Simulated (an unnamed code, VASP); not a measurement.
# One calculation of Ge, two programs

File INCAR:

```
SYSTEM = Ge
ALGO     = Normal         ! electronic algorithm
EDIFF    = 1E-6           ! SCF threshold, eV
EDIFFG   = -0.04          ! ionic threshold
ENCUT    = 600            ! plane-wave cutoff, eV
GGA      = PE             ! functional
IBRION   = 2              ! ionic algorithm
ISIF     = 3              ! what is computed and relaxed
ISMEAR   = 0              ! smearing method
LASPH    = .True.         ! aspherical terms in the spheres
LCHARG   = .False.        ! write CHGCAR
LREAL    = .False.        ! projectors in reciprocal space
LWAVE    = .False.        ! write WAVECAR
NELM     = 60             ! most SCF steps
NSW      = 90             ! ionic steps
PREC     = Accurate       ! precision mode
SIGMA    = 0.1            ! smearing width, eV
```

KPOINTS

```
k-points
0
Gamma
  4 4 4
  0 0 0
```

The input POSCAR:

```
Ge
1.0
   -3.7848430100      3.7848430100      3.7848430100
    3.7848430100     -3.7848430100      3.7848430100
    3.7848430100      3.7848430100     -3.7848430100
Ge
8
Direct
    0.3171980400      0.3171980400      0.3171980400
    0.0000000000      0.0000000000      0.6828019600
    0.0000000000      0.6828019600      0.0000000000
    0.6828019600      0.0000000000      0.0000000000
    0.6828019600      0.6828019600      0.6828019600
    0.0000000000      0.0000000000      0.3171980400
    0.0000000000      0.3171980400      0.0000000000
    0.3171980400      0.0000000000      0.0000000000
```

Input for the unnamed code:

```yaml
crystal:
  lattice:
    - [-3.78484301, 3.78484301, 3.78484301]
    - [3.78484301, -3.78484301, 3.78484301]
    - [3.78484301, 3.78484301, -3.78484301]
  atoms:
    - { symbol: Ge, position: [0.31719804, 0.31719804, 0.31719804] }
    - { symbol: Ge, position: [0.0, 0.0, 0.68280196] }
    - { symbol: Ge, position: [0.0, 0.68280196, 0.0] }
    - { symbol: Ge, position: [0.68280196, 0.0, 0.0] }
    - { symbol: Ge, position: [0.68280196, 0.68280196, 0.68280196] }
    - { symbol: Ge, position: [0.0, 0.0, 0.31719804] }
    - { symbol: Ge, position: [0.0, 0.31719804, 0.0] }
    - { symbol: Ge, position: [0.31719804, 0.0, 0.0] }
basis:
  ecutwfc: 420
kpoints:
  mp_grid: { grid: [4, 4, 4] }
hamiltonian:
  xc: pbe
scf:
  occupations: { method: gaussian, width: 0.1 }
  lower_state_search: "off"
output:
  forces: true
  stress: true
  eigenvalues: true
relax:
  adjacent_minimum: "off"
  f_tol: 0.04
  max_steps: 70
  cell: { stress_tol: 0.4 }
```

Alike in both runs: task relaxation of cell and atoms; functional PBE; k mesh 4 × 4 × 4; occupations gaussian, width 0.1 eV; no spin polarisation.

```csv
,VASP,unnamed code
version,VASP 6.6.1,unnamed code
potentials or method,"VASP PAW PBE potentials, release 64 (Ge_d), cutoff 600 eV","scalar-relativistic, plane waves, PAW"
valence electrons in the cell,112,112
```

```csv
,VASP,unnamed code,unnamed code less VASP
"gap on the k mesh at the Fermi level, each at its own relaxed structure (eV)",none,none,-
relaxed volume (Å³/atom),31.33,31.35,+0.020
relaxed length of the cell vector where the two differ most in proportion (Å),6.880,6.881,+0.0015
```

A gap of «none» marks a metal or a gap that the smearing closes.

Noted on VASP's run: the volume moved by over 15 %.

Time and hardware:

|  | unnamed code | VASP |
| --- | --- | --- |
| wall time | 38 s | not given |
| run on | 1 thread | 1 core |
| processor | Arm Neoverse V2 | AMD EPYC 9R45 (Zen 5) |
| launch command | `dft run input.yaml --threads 1 --pin off --max-ram 2048MiB --backend cpu --events-out ev --progress --plain --runs-dir out` | `mpirun -np 1 vasp_std > vasp.out` |

Each run was timed once on a shared host, so it is rough. The unnamed code's time covers its whole relaxation, of 6 steps. The unnamed code was a development build.
